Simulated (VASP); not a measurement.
Input of a VASP 6.6.1 run:

The input INCAR:

```
PREC     = Accurate       # precision mode
ENCUT    = 520            # plane-wave cutoff, eV
EDIFF    = 1E-6           # SCF threshold, eV
ISMEAR   = -1             # smearing method
SIGMA    = 0.03           # smearing width, eV
LREAL    = False          # projectors in reciprocal space
LASPH    = True           # aspherical terms in the spheres
NELM     = 150            # most SCF steps
ALGO     = Normal         # electronic algorithm
ISIF     = 2              # what is computed and relaxed
LWAVE    = False          # write WAVECAR
LCHARG   = False          # write CHGCAR
ISPIN    = 2              # spin polarisation
MAGMOM   = 1.5 0          # initial moments
LORBIT   = 11             # projections on sites
LMAXMIX  = 4              # l up to which the mixer works
GGA      = PE             # functional
NBANDS   = 19             # bands
```

Contents of KPOINTS:

```
Automatic mesh
0
Gamma
  17 17 17
```

File POSCAR:

```
NiO
1.0
    0.0000000000      2.1323264917      2.1323264917
    2.1323264917      0.0000000000      2.1323264917
    2.1323264917      2.1323264917      0.0000000000
Ni O
1 1
Direct
    0.0000000000      0.0000000000      0.0000000000
    0.5000000000      0.5000000000      0.5000000000
```

Potentials or basis: VASP PAW PBE potentials, release 64 (Ni, O).

The run is started by

```sh
$ cat potpaw_PBE.64/Ni/POTCAR potpaw_PBE.64/O/POTCAR > POTCAR
$ mpirun -np 1 vasp_std > vasp.out
```

Task: Predict the net moment.

Result: 1.85 μB per cell.

Task: Estimate the site moments.

Result: Ni +1.51; O +0.29 μB.

Task: Predict the pressure.

Result: -5.7 GPa.

Caveat: the cell stands under tension; a cell with one magnetic atom can't hold antiferromagnetic order, which such compounds often take.

The PBE single point behind this (2 atoms in its input) took 44 s on one MPI rank of Intel Xeon 6975P-C (Granite Rapids). The host was shared with other jobs.
